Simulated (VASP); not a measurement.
Set up this calculation in VASP 6.6.1, as the native input.

| Quantity | Value |
| --- | --- |
| Task | single point |
| Functional | PBEsol |
| Potentials or basis | VASP PAW PBE potentials, release 64 (Zn, Se) |
| Cutoff | 520 eV |
| k mesh | 8 × 8 × 8 |
| Occupations | gaussian, width 0.02 eV |
| Spin | no spin polarisation |
| Dipole correction | no |
| Further INCAR settings | ALGO = Normal; EDIFF = 1e-07; NBANDS = 16 |

The structure of ZnSe lies in POSCAR:

```
ZnSe
1.0
   -0.0005100840      2.9414277240      2.9537547540
    2.9547749220     -0.0181929960      2.9714376660
    2.9472370140      2.9515727280     -0.0106550880
Zn Se
1 1
Direct
    0.0064983414      0.0010251253     -0.0279853906
    0.7435016586      0.7489748747      0.7779853906
```

This cell differs from its parent crystal: atoms moved at random and the cell strained at random.

These files were run (other wordings do the same):

INCAR

```
SYSTEM = ZnSe
PREC = Accurate
ENCUT = 520
EDIFF = 1E-7
ISMEAR = 0
SIGMA = 0.02
LREAL = .False.
LASPH = .True.
NELM = 80
ALGO = Normal
ISIF = 2
LWAVE = .False.
LCHARG = .False.
GGA = PS
NBANDS = 16
```

KPOINTS

```
Automatic mesh
0
Gamma
  8 8 8
  0 0 0
```

Potentials or basis: VASP PAW PBE potentials, release 64 (Zn, Se).

Run with:

```console
$ cat potpaw_PBE.64/Zn/POTCAR potpaw_PBE.64/Se/POTCAR > POTCAR
$ mpirun -np 1 vasp_std > vasp.out
```

It gave:

```json
{
  "Pressure": "-6.0 GPa",
  "Largest force": "0.651 eV/Å",
  "Band gap on the k mesh": "0.56 eV, direct"
}
```

Caveat: the cell differs from its parent crystal (atoms moved at random and the cell strained at random); the PAW data sets were made with another functional, which shifts forces and pressure a little.

It took 3.8 min on 1 thread of Intel Xeon 8259CL, with other jobs on the host, peak memory 0.35 GiB.
